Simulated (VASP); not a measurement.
Here is a VASP 6.6.1 calculation.

Contents of INCAR:

```
PREC = Accurate
ENCUT = 500
EDIFF = 1E-6
ISMEAR = 0
SIGMA = 0.1
LREAL = False
LASPH = True
NELM = 200
ALGO = Normal
ISIF = 2
LWAVE = False
LCHARG = True
ISPIN = 2
MAGMOM = 1 0 0 0
LORBIT = 11
LMAXMIX = 4
GGA = PE
LELF = True
LVHAR = True
NBANDS = 26
GGA_COMPAT = False
```

The input KPOINTS:

```
regular mesh
0
Gamma
  4 4 4
```

The input POSCAR:

```
PtS3
1.0
    0.0000000000      3.5502986989      3.5502986989
    3.5502986989      0.0000000000      3.5502986989
    3.5502986989      3.5502986989      0.0000000000
Pt S
1 3
Direct
    0.0000000000      0.0000000000      0.0000000000
    0.5000000000      0.5000000000      0.5000000000
    0.2500000000      0.2500000000      0.2500000000
    0.7500000000      0.7500000000      0.7500000000
```

Potentials or basis: VASP PAW PBE potentials, release 64 (Pt, S).

Command:

```console
$ cat potpaw_PBE.64/Pt/POTCAR potpaw_PBE.64/S/POTCAR > POTCAR
$ mpirun -np 1 vasp_std > vasp.out
```

(1) Predict the site moments.

(2) Predict the pressure.

(3) Predict the net moment.

Answers

(1) Pt +0.24; S +0.46, +0.14 (each value once) μB.

(2) -17.0 GPa.

(3) 1.39 μB per cell.

Caveat: the k points lie up to 0.38 Å⁻¹ apart.

Time and hardware: the PBE single point behind this (4 atoms in its input) took 74 s of wall time on one MPI rank of Intel Xeon (Emerald Rapids). The host was shared with other jobs, which can slow a run.
